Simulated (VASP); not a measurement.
Set up this calculation in VASP 6.6.1, as the native input.

```
Task                   : electric field gradients
Functional             : PBE
Potentials or basis    : VASP PAW PBE potentials, release 64 (Tl_d)
Cutoff                 : 400 eV
k mesh                 : 9 × 9 × 9
Occupations            : fermi-dirac, width 0.05 eV
Spin                   : no spin polarisation
Dipole correction      : no
Further INCAR settings : ALGO = Normal; EDIFF = 1e-08; NBANDS = 20
```

The structure of Tl lies in POSCAR:

```
Tl
1.0
    0.0000000000      3.6187998594      3.6187998594
    3.6187998594      0.0000000000      3.6187998594
    3.6187998594      3.6187998594      0.0000000000
Tl
2
Direct
    0.0000000000      0.0000000000      0.0000000000
    0.2500000000      0.2500000000      0.2500000000
```

This isn't the form of Tl at room conditions, which is hcp.

The input as run:

INCAR

```
PREC = Accurate
ENCUT = 400
EDIFF = 1E-8
ISMEAR = -1
SIGMA = 0.05
LREAL = False
LASPH = True
NELM = 120
ALGO = Normal
ISIF = 2
LWAVE = False
LCHARG = False
GGA = PE
LEFG = True
NBANDS = 20
GGA_COMPAT = False
```

KPOINTS

```
regular mesh
0
Gamma
  9 9 9
```

Potentials or basis: VASP PAW PBE potentials, release 64 (Tl_d).

Launch:

```bash
$ cat potpaw_PBE.64/Tl_d/POTCAR > POTCAR
$ mpirun -np 1 vasp_std > vasp.out
```

Results of the run:

```json
{"Pressure": "-0.6 GPa", "Band gap on the k mesh": "zero (bands 13 and 14 overlap by 2.51 eV)", "Largest electric field gradient by atom": "under 0.05 V/Å² on every atom"}
```

Caveat: spin-orbit coupling is left out, which moves the levels of the heavy elements.

Run time: 52 s on 1 thread of Intel Xeon 8481C, with other jobs on the host, peak memory 0.21 GiB.
